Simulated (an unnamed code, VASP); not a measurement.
# AlRu in VASP and in the unnamed code

Contents of POSCAR:

```
AlRu
1.0
    2.9715215427      0.0000000000      0.0000000000
    0.0000000000      2.9715215427      0.0000000000
    0.0000000000      0.0000000000      2.9715215427
Ru Al
1 1
Direct
    0.5000000000      0.5000000000      0.5000000000
    0.0000000000      0.0000000000      0.0000000000
```

The input INCAR.step1:

```
SYSTEM = AlRu
PREC     = Accurate       ! precision mode
ENCUT    = 520            ! plane-wave cutoff, eV
EDIFF    = 1E-5           ! SCF threshold, eV
ISMEAR   = -1             ! smearing method
SIGMA    = 0.05           ! smearing width, eV
LREAL    = .False.        ! projectors in reciprocal space
LASPH    = .True.         ! aspherical terms in the spheres
NELM     = 100            ! most SCF steps
ALGO     = Normal         ! electronic algorithm
ISIF     = 2              ! what is computed and relaxed
LWAVE    = .True.         ! write WAVECAR
LCHARG   = .False.        ! write CHGCAR
GGA      = PE             ! functional
NBANDS   = 16             ! bands
```

The input INCAR.step2:

```
SYSTEM = AlRu
PREC     = Accurate       ! precision mode
ENCUT    = 520            ! plane-wave cutoff, eV
EDIFF    = 1E-7           ! SCF threshold, eV
ISMEAR   = -1             ! smearing method
SIGMA    = 0.05           ! smearing width, eV
LREAL    = .False.        ! projectors in reciprocal space
LASPH    = .True.         ! aspherical terms in the spheres
NELM     = 100            ! most SCF steps
ALGO     = Normal         ! electronic algorithm
ISIF     = 2              ! what is computed and relaxed
LWAVE    = .False.        ! write WAVECAR
LCHARG   = .False.        ! write CHGCAR
GGA      = PE             ! functional
LHFCALC  = .True.         ! exact exchange
AEXX     = 0.25           ! exact-exchange fraction
PRECFOCK = Normal       
ISTART   = 1            
NBANDS   = 16             ! bands
```

Contents of KPOINTS:

```
regular mesh
0
Gamma
  6 6 6
  0 0 0
```

The input input:

```
crystal:
  lattice:
    - [2.9715215427, 0.0, 0.0]
    - [0.0, 2.9715215427, 0.0]
    - [0.0, 0.0, 2.9715215427]
  atoms:
    - { symbol: Ru, position: [0.5, 0.5, 0.5] }
    - { symbol: Al, position: [0.0, 0.0, 0.0] }
hamiltonian:
  xc: pbe0
  pseudopotentials: { kind: paw }
kpoints:
  mp_grid: { grid: [6, 6, 6] }
scf:
  occupations: { method: fermi_dirac, width: 0.05 }
output:
  forces: true
  stress: true
  eigenvalues: true
  write_density: true
  write_potential: true
  elf: true
  volumetric_format: npy
```

Alike in both runs: task single point; functional PBE0; k mesh 6 × 6 × 6; occupations fermi-dirac, width 0.05 eV; no spin polarisation.

|  | VASP | unnamed code |
| --- | --- | --- |
| version | VASP 6.6.1 | unnamed code |
| potentials or method | VASP PAW PBE potentials, release 64 (Ru_pv, Al) | unnamed-code PAW |
| plane-wave cutoff (eV) | 520 | 420 |
| valence electrons in the cell | 17 | 19 |

The unnamed code gave:

| Quantity | Value |
| --- | --- |
| gap on the k mesh at the Fermi level (eV) | none |
| pressure (GPa) | -0.2 |

Task: Estimate VASP's values.

Result: gap on the k mesh at the Fermi level (eV): none; pressure (GPa): 0.0.

A gap of «none» marks a metal or a gap that the smearing closes. VASP's potentials hold 17 valence electrons a cell and the unnamed code's 19, so a difference there can come from the potentials and not from the codes.

Time and hardware:

- unnamed code: 34 s of wall time on 1 NVIDIA H100 GPU, with 2 threads of an AMD EPYC 7R13 (Zen 3).

Each time is that of a single run on a shared host, so it is rough. A time includes anything else that the run computed. The unnamed code was a development build. These times show the scale of the cost.
